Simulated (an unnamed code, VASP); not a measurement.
# H2CClF in VASP and in the unnamed code

INCAR

```
SYSTEM = H2CClF
ALGO     = Normal         ! electronic algorithm
EDIFF    = 1E-6           ! SCF threshold, eV
EDIFFG   = -0.02          ! ionic threshold
ENCUT    = 520            ! plane-wave cutoff, eV
GGA      = PE             ! functional
IBRION   = 2              ! ionic algorithm
ISIF     = 2              ! what is computed and relaxed
ISMEAR   = -1             ! smearing method
KPAR     = 4            
LASPH    = .True.         ! aspherical terms in the spheres
LCHARG   = .False.        ! write CHGCAR
LREAL    = .False.        ! projectors in reciprocal space
LWAVE    = .False.        ! write WAVECAR
NELM     = 60             ! most SCF steps
NSW      = 80             ! ionic steps
PREC     = Accurate       ! precision mode
SIGMA    = 0.05           ! smearing width, eV
```

Contents of KPOINTS:

```
k-points
0
Gamma
  7 8 5
  0 0 0
```

File POSCAR:

```
H2CClF
1.0
    5.0206000000      0.0000000000      0.0000000000
    0.0000000000      4.1477000000      0.0000000000
   -2.1143188253      0.0000000000      6.4288463713
H C Cl F
4 2 2 2
Direct
    0.2920000000      0.3911000000      0.1500000000
    0.7080000000      0.8911000000      0.8500000000
    0.5720000000      0.1060000000      0.2650000000
    0.4280000000      0.6060000000      0.7350000000
    0.3506000000      0.1398000000      0.1916000000
    0.6494000000      0.6398000000      0.8084000000
    0.1699000000      0.0061000000      0.3661000000
    0.8301000000      0.5061000000      0.6339000000
    0.2628000000      0.9575000000      0.0140000000
    0.7372000000      0.4575000000      0.9860000000
```

Input for the unnamed code:

```yaml
crystal:
  lattice:
    - [5.0206, 0.0, 0.0]
    - [0.0, 4.1477, 0.0]
    - [-2.1143188253, 0.0, 6.4288463713]
  atoms:
    - { symbol: H, position: [0.292, 0.3911, 0.15] }
    - { symbol: H, position: [0.708, 0.8911, 0.85] }
    - { symbol: H, position: [0.572, 0.106, 0.265] }
    - { symbol: H, position: [0.428, 0.606, 0.735] }
    - { symbol: C, position: [0.3506, 0.1398, 0.1916] }
    - { symbol: C, position: [0.6494, 0.6398, 0.8084] }
    - { symbol: Cl, position: [0.1699, 0.0061, 0.3661] }
    - { symbol: Cl, position: [0.8301, 0.5061, 0.6339] }
    - { symbol: F, position: [0.2628, 0.9575, 0.014] }
    - { symbol: F, position: [0.7372, 0.4575, 0.986] }
kpoints:
  mp_grid: { grid: [7, 8, 5] }
scf:
  occupations: { method: fermi_dirac, width: 0.05 }
hamiltonian:
  xc: pbe
  pseudopotentials: { kind: paw }
output:
  forces: true
  stress: true
  populations: true
  efg:
    quadrupole_moments_barn: { H: 0.00285783, Cl: -0.08112 }
    contact_densities: true
  write_density: true
  write_potential: true
  elf: true
  volumetric_format: npy
relax:
  f_tol: 0.02
  max_steps: 60
```

Alike in both runs: task relaxation of the atoms; functional PBE; k mesh 7 × 8 × 5; occupations fermi-dirac, width 0.05 eV; no spin polarisation.

```csv
,VASP,unnamed code
version,VASP 6.6.1,unnamed code
potentials or method,"VASP PAW PBE potentials, release 64 (H, C, Cl, F)","plane-wave PAW, scalar-relativistic"
plane-wave cutoff (eV),520,420
valence electrons in the cell,40,40
```

VASP gave:

* gap on the k mesh at the Fermi level, each at its own relaxed structure (eV): 6.13

**Question.** Which values does the unnamed code return?

**Answer.** gap on the k mesh at the Fermi level, each at its own relaxed structure (eV): 6.02.

The unnamed code's warnings: stress scf threshold loose.

How long it took:

- unnamed code: 170 s of wall time on 1 thread of an Arm Neoverse V2, started by `dft run input.yaml --threads 1 --pin off --max-ram 3072MiB --backend cpu --events-out ev --progress --plain --runs-dir out`.

Each time is that of a single run on a host shared with other jobs, which can slow it. The unnamed code's time covers its whole relaxation, of 6 steps. The unnamed code was a development build.
